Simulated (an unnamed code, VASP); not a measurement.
This is a calculation of SiO2 for the unnamed code.

The input input.yaml:

```yaml
crystal:
  lattice:
    - [-2.62333646, 4.776753505, 4.441674725]
    - [2.62333646, -4.776753505, 4.441674725]
    - [2.62333646, 4.776753505, -4.441674725]
  atoms:
    - { symbol: Si, position: [0.26034098, 0.84494489, 0.41539609] }
    - { symbol: Si, position: [0.0704512, 0.15505511, 0.91539609] }
    - { symbol: Si, position: [0.73965902, 0.15505511, 0.58460391] }
    - { symbol: Si, position: [0.9295488, 0.84494489, 0.08460391] }
    - { symbol: O, position: [0.5, 0.0, 0.5] }
    - { symbol: O, position: [0.0, 0.0, 0.0] }
    - { symbol: O, position: [0.79317541, 0.0, 0.29317541] }
    - { symbol: O, position: [0.20682459, 0.5, 0.20682459] }
    - { symbol: O, position: [0.20682459, 0.0, 0.70682459] }
    - { symbol: O, position: [0.79317541, 0.5, 0.79317541] }
    - { symbol: O, position: [0.86931113, 0.11931113, 0.75] }
    - { symbol: O, position: [0.13068887, 0.88068887, 0.25] }
hamiltonian:
  xc: blyp
  pseudopotentials: { kind: paw }
kpoints:
  mp_grid: { grid: [6, 6, 6] }
scf:
  occupations: { method: fermi_dirac, width: 0.05 }
output:
  forces: true
  stress: true
  eigenvalues: true
relax:
  f_tol: 0.01
  max_steps: 40
  cell: { stress_tol: 0.05 }
```

Potentials or basis: unnamed-code PAW.

The run is started by

```bash
$ dft run input.yaml --threads 4 --pin off --max-ram 11264MiB --backend cpu --events-out ev --progress --plain --runs-dir out
```

Question: Set up the same calculation for VASP 6.6.1. Potentials there: VASP PAW PBE potentials, release 64 (Si, O).

Answer: As run (the cutoff follows the program's own potentials):

The input INCAR:

```
AGGAC = 1.0
AGGAX = 1.0
ALDAC = 0.0
ALDAX = 1.0
ALGO = Normal
EDIFF = 1E-7
EDIFFG = -0.01
ENCUT = 600
GGA = B5
IBRION = 2
ISIF = 3
ISMEAR = -1
KPAR = 4
LASPH = T
LCHARG = F
LREAL = F
LWAVE = F
NELM = 100
NSW = 60
PREC = Accurate
SIGMA = 0.05
```

KPOINTS

```
k-points
0
Gamma
  6 6 6
```

Contents of POSCAR:

```
SiO2
1.0
   -2.6233364600      4.7767535050      4.4416747250
    2.6233364600     -4.7767535050      4.4416747250
    2.6233364600      4.7767535050     -4.4416747250
Si O
4 8
Direct
    0.2603409800      0.8449448900      0.4153960900
    0.0704512000      0.1550551100      0.9153960900
    0.7396590200      0.1550551100      0.5846039100
    0.9295488000      0.8449448900      0.0846039100
    0.5000000000      0.0000000000      0.5000000000
    0.0000000000      0.0000000000      0.0000000000
    0.7931754100      0.0000000000      0.2931754100
    0.2068245900      0.5000000000      0.2068245900
    0.2068245900      0.0000000000      0.7068245900
    0.7931754100      0.5000000000      0.7931754100
    0.8693111300      0.1193111300      0.7500000000
    0.1306888700      0.8806888700      0.2500000000
```

Potentials or basis: VASP PAW PBE potentials, release 64 (Si, O).

Launch:

```sh
$ cat potpaw_PBE.64/Si/POTCAR potpaw_PBE.64/O/POTCAR > POTCAR
$ mpirun -np 4 vasp_std > vasp.out
```

Both were run:

|  | VASP | unnamed code | unnamed code less VASP |
| --- | --- | --- | --- |
| gap on the k mesh at the Fermi level, each at its own relaxed structure (eV) | 5.39 | 5.42 | +0.021 |
| relaxed volume (Å³/atom) | 19.21 | 19.24 | +0.028 |
| relaxed length of the cell vector where the two differ most in proportion (Å) | 7.111 | 7.122 | +0.0108 |

VASP's potentials were made for PBE, not for BLYP.

Noted on the unnamed code's run: the plane-wave basis is chosen anew once the cell has moved, so the energies of steps on either side of that aren't comparable.

Run times:

|  | unnamed code | VASP |
| --- | --- | --- |
| wall time | 79 s | not given |
| run on | 4 threads | 4 cores (one MPI rank each) |
| processor | Arm Neoverse V1 | Intel Xeon Platinum 8488C (Sapphire Rapids) |
| launch command | `dft run input.yaml --threads 4 --pin off --max-ram 11264MiB --backend cpu --events-out ev --progress --plain --runs-dir out` | `mpirun -np 4 vasp_std > vasp.out` |

Each time is that of a single run on a shared host, so it is rough. The unnamed code's time covers its whole relaxation, of 9 steps. The unnamed code was a development build. These times show the scale of the cost.
